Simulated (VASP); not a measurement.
# SiHC (P-6m2) in VASP: further runs, part 2 of 2

VASP 6.6.1. Earlier steps stand in the parts before.

### Step 4. Relaxation of cell and atoms, PBE

This run uses another cell than the first one, of 6.92 Å³/atom.

Contents of INCAR:

```
PREC = Accurate
ENCUT = 600
EDIFF = 1E-7
ISMEAR = 0
SIGMA = 0.1
LREAL = False
LASPH = True
NELM = 120
ALGO = Normal
ISIF = 3
LWAVE = False
LCHARG = False
GGA = PE
IBRION = 2
NSW = 90
EDIFFG = -0.04
GGA_COMPAT = False
NELMIN = 4
```

Contents of KPOINTS:

```
Automatic mesh
0
Gamma
  6 6 6
```

Contents of POSCAR:

```
SiHC
1.0
    3.0321805570      0.0000000000      0.0000000000
   -1.5160902785      2.6259453912      0.0000000000
    0.0000000000      0.0000000000      2.6084066920
Si H C
1 1 1
Direct
    0.3333333333      0.6666666667      0.5000000000
    0.6666666667      0.3333333333      0.5000000000
    0.0000000000      0.0000000000      0.0000000000
```

Potentials or basis: VASP PAW PBE potentials, release 64 (Si, H, C).

Launch:

```
> cat potpaw_PBE.64/Si/POTCAR potpaw_PBE.64/H/POTCAR potpaw_PBE.64/C/POTCAR > POTCAR
> mpirun -np 1 vasp_std > vasp.out
```

OUTCAR:

```text
PREC = Accurate
   ENCUT = 600
   EDIFF = 1E-7
   ISMEAR = 0
   LREAL = False
   LASPH = True
   NELM = 120
   ISIF = 3
   GGA = PE
   IBRION = 2
   NSW = 90
   EDIFFG = -0.04
   NELMIN = 4

 ion  position               nearest neighbor table
   1  0.333  0.667  0.500-   2 1.75   2 1.75   2 1.75   3 2.18   3 2.18   3 2.18   3 2.18   3 2.18
                             3 2.18
   2  0.667  0.333  0.500-   1 1.75   1 1.75   1 1.75
   3  0.000  0.000  0.000-   1 2.18   1 2.18   1 2.18   1 2.18   1 2.18   1 2.18

  LATTYP: Found a hexagonal cell.
 ALAT       =     3.0321805570
 C/A-ratio  =     0.8602412168

  Lattice vectors:

 A1 = (   3.0321805570,   0.0000000000,   0.0000000000)
 A2 = (  -1.5160902785,   2.6259453912,   0.0000000000)
 A3 = (   0.0000000000,   0.0000000000,   2.6084066920)

Analysis of symmetry for initial positions (statically):
=====================================================================
 Subroutine PRICEL returns:
 Original cell was already a primitive cell.

 Routine SETGRP: Setting up the symmetry group for a
 hexagonal supercell.

 Subroutine GETGRP returns: Found 12 space group operations
[... 223 lines left out ...]
  band No.  band energies     occupation
      1      -7.4537      2.00000
      2       8.3163      2.00000
      3       8.6840      2.00000
      4       8.6840      2.00000
      5       9.3679      2.00000
      6      14.0703      0.00000
      7      14.4935      0.00000
      8      14.4935      0.00000
[... 243 lines left out ...]
 k-point    24 :       0.3333   -0.0000    0.5000
  band No.  band energies     occupation
      1      -0.7885      2.00000
      2      -0.6298      2.00000
      3       5.4125      2.00000
      4       6.0732      2.00000
      5       9.4939      2.00000
      6      12.4778      0.00000
      7      13.7392      0.00000
      8      15.7744      0.00000

 [... further k-points ...]

------------------------ aborting loop because EDIFF is reached ----------------------------------------

  FORCE on cell =-STRESS in cart. coord.  units (eV):
  Direction    XX          YY          ZZ          XY          YZ          ZX
  --------------------------------------------------------------------------------------
  -------------------------------------------------------------------------------------
  Total        0.0217750      0.0217750     -0.0390833      0.0000000     -0.0000000     -0.0000000
  in kB        1.6714157      1.6714157     -2.9999757      0.0000000     -0.0000000     -0.0000000
  external PRESSURE =       0.1142853 kB  Pullay stress =       0.0000000 kB

 VOLUME and BASIS-vectors are now :
 -----------------------------------------------------------------------------
  energy-cutoff  :      600.00
  volume of cell :       20.87
      direct lattice vectors                 reciprocal lattice vectors
     3.022219672  0.000000000  0.000000000     0.330882632  0.191035177  0.000000000
    -1.511109836  2.617319012 -0.000000000     0.000000000  0.382070354  0.000000000
     0.000000000 -0.000000000  2.638771015     0.000000000  0.000000000  0.378964296

 POSITION                                       TOTAL-FORCE (eV/Angst)
 -----------------------------------------------------------------------------------
     -0.00000      1.74488      1.31939         0.000000      0.000000      0.000000
      1.51111      0.87244      1.31939        -0.000000      0.000000      0.000000
     -1.51111      2.61732     -0.00000        -0.000000     -0.000000      0.000000
 -----------------------------------------------------------------------------------
    total drift:                               -0.000000      0.000000      0.000000

  FREE ENERGIE OF THE ION-ELECTRON SYSTEM (eV)
  ---------------------------------------------------
  free  energy   TOTEN  =       -13.9526455892 eV

  energy  without entropy=      -13.9448624054  energy(sigma->0) =      -13.94875400

 reached required accuracy - stopping structural energy minimisation
```

OSZICAR:

```text
N       E                     dE             d eps       ncg     rms          rms(c)
DAV:   1     0.820864917232E+01    0.82086E+01   -0.48134E+03   448   0.110E+03
DAV:   2    -0.141352077174E+02   -0.22344E+02   -0.21568E+02   680   0.115E+02
DAV:   3    -0.144750911675E+02   -0.33988E+00   -0.33594E+00   536   0.173E+01
[... 13 lines left out ...]
DAV:   2    -0.139528471671E+02    0.62386E-03   -0.35412E-03   520   0.574E-01    0.110E-01
DAV:   3    -0.139526475898E+02    0.19958E-03   -0.62434E-04   552   0.178E-01    0.298E-02
DAV:   4    -0.139526457925E+02    0.17973E-05   -0.33562E-05   544   0.580E-02    0.127E-02
DAV:   5    -0.139526456494E+02    0.14314E-06   -0.46510E-06   560   0.153E-02    0.377E-03
DAV:   6    -0.139526455892E+02    0.60119E-07   -0.25932E-07   440   0.405E-03
   2 F= -.13952646E+02 E0= -.13948754E+02  d E =-.371240E-02
```

CONTCAR:

```text
SiHC
   1.00000000000000
     3.0222196718218677    0.0000000000000000    0.0000000000000000
    -1.5111098359109338    2.6173190115917864   -0.0000000000000000
     0.0000000000000000   -0.0000000000000000    2.6387710148060992
  Si              H               C
     1     1     1
Direct
     0.3333333332999970    0.6666666667000030    0.5000000000000000
     0.6666666667000030    0.3333333332999970    0.5000000000000000
     0.0000000000000000    1.0000000000000000    0.0000000000000000

  0.00000000E+00  0.00000000E+00  0.00000000E+00
  0.00000000E+00  0.00000000E+00  0.00000000E+00
  0.00000000E+00  0.00000000E+00  0.00000000E+00
```

Run time: 8.7 s. Hardware: 1 thread of Intel Xeon 8481C, shared host; peak memory 0.13 GiB.

What came out:

* Free energy: -13.9526 eV
* Relaxed volume: 6.96 Å³/atom
* Relaxed cell: a = 3.022 Å, b = 3.022 Å, c = 2.639 Å, α = 90.00°, β = 90.00°, γ = 120.00°
* Space group after relaxing (to 0.1 Å): P-6m2 (No. 187)
* Energy gained by relaxing: 1.2 meV/atom
* Ionic steps: 2
* Pressure after relaxing: 0.0 GPa
* Band gap on the k mesh: zero (an odd number of electrons rules out a gap without spin polarisation)

The path:
| step | energy change (eV) | largest force (eV/Å) | pressure (GPa) | volume (Å³) |
| --- | --- | --- | --- | --- |
| 1 | 0.0000 | 0.0000 | 0.81 | 20.77 |
| 2 | -0.0037 | 0.0000 | 0.01 | 20.87 |

Final structure:
```
CELL_PARAMETERS angstrom
3.02222 0.00000 0.00000
-1.51111 2.61732 0.00000
0.00000 0.00000 2.63877
ATOMIC_POSITIONS crystal
Si 0.33333 0.66667 0.50000
H 0.66667 0.33333 0.50000
C 0.00000 0.00000 0.00000
```

Caveat: the k points lie up to 0.40 Å⁻¹ apart in the final cell, too coarse for converged energies and pressures of a metal; an odd number of electrons without spin polarisation forces a metal; a magnetic or distorted state may lie lower.

### Step 5. Overview

```csv
task,cell,k mesh,gap on the mesh (eV),pressure (GPa)
single point,"a = 3.516, b = 3.516, c = 3.910 Å, angles 90.0, 90.0, 120.0°, 3 atoms",6 × 6 × 4,none,-22.8
single point,"a = 3.023, b = 3.023, c = 2.638 Å, angles 90.0, 90.0, 120.0°, 3 atoms",6 × 6 × 6,none,0.0
relaxation of cell and atoms,"relaxed from a = 3.032, b = 3.032, c = 2.608 Å, angles 90.0, 90.0, 120.0°, 3 atoms",6 × 6 × 6,none,0.0
```

Alike in all rows: level PBE; potentials or basis VASP PAW PBE potentials, release 64 (Si, H, C); no spin polarisation; cutoff (eV) 600; smearing gaussian 0.1 eV.

Caveats: all runs use coarse meshes; an odd number of electrons without spin polarisation forces a metal; a magnetic or distorted state may lie lower.

Total energies depend on the potentials used, so only differences within one code and one set of settings carry meaning.
